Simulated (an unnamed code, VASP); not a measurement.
# ZrIn2Te2: VASP beside the unnamed code

```xyz
5
Lattice="4.8368 0.0000 0.0000 -2.4184 4.1888 0.0000 0.0000 0.0000 7.4854" Properties=species:S:1:pos:R:3 pbc="T T T"
Zr    2.4184    1.3963    0.0000
In    2.4184    1.3963    5.5491
In    2.4184    1.3963    1.9363
Te    2.4184    1.3963    3.7427
Te    0.0000    0.0000    3.7427
```

Alike in both runs: task relaxation of cell and atoms; functional PBE; k mesh 4 × 4 × 2; occupations gaussian, width 0.2 eV; no spin polarisation.

```csv
,VASP,unnamed code
version,VASP 6.6.1,unnamed code
potentials or method,"VASP PAW PBE potentials, release 64 (Zr_sv, In_d, Te), cutoff 600 eV","scalar-relativistic, plane waves, PAW"
valence electrons in the cell,50,70
```

The unnamed code gave:

```
gap on the k mesh at the Fermi level, each at its own relaxed structure (eV) : none
relaxed volume (Å³/atom)                                                     : 51.71
relaxed cell length with the largest relative difference (Å)                 : 11.733
```

Estimate VASP's values.

gap on the k mesh at the Fermi level, each at its own relaxed structure (eV): none; relaxed volume (Å³/atom): 51.77; relaxed cell length with the largest relative difference (Å): 11.760.

A gap of «none» marks a metal or a gap that the smearing closes. VASP's potentials hold 50 valence electrons a cell and the unnamed code's 70, so a difference there can come from the potentials and not from the codes.

The k mesh is coarse, so the values compare programs but aren't converged. Spin-orbit coupling is off throughout. Noted on VASP's run: the volume moved by over 15 %.

Time and hardware:

- unnamed code: 121 s of wall time on 1 thread of an Intel Xeon Platinum 8259CL (Skylake/Cascade Lake), started by `dft run input.yaml --threads 1 --pin off --max-ram 2560MiB --backend cpu --events-out ev --progress --plain --runs-dir out`.

Each time is that of a single run on a host shared with other jobs, which can slow it. The unnamed code's time covers its whole relaxation, of 17 steps. The unnamed code was a development build. These times show the scale of the cost.
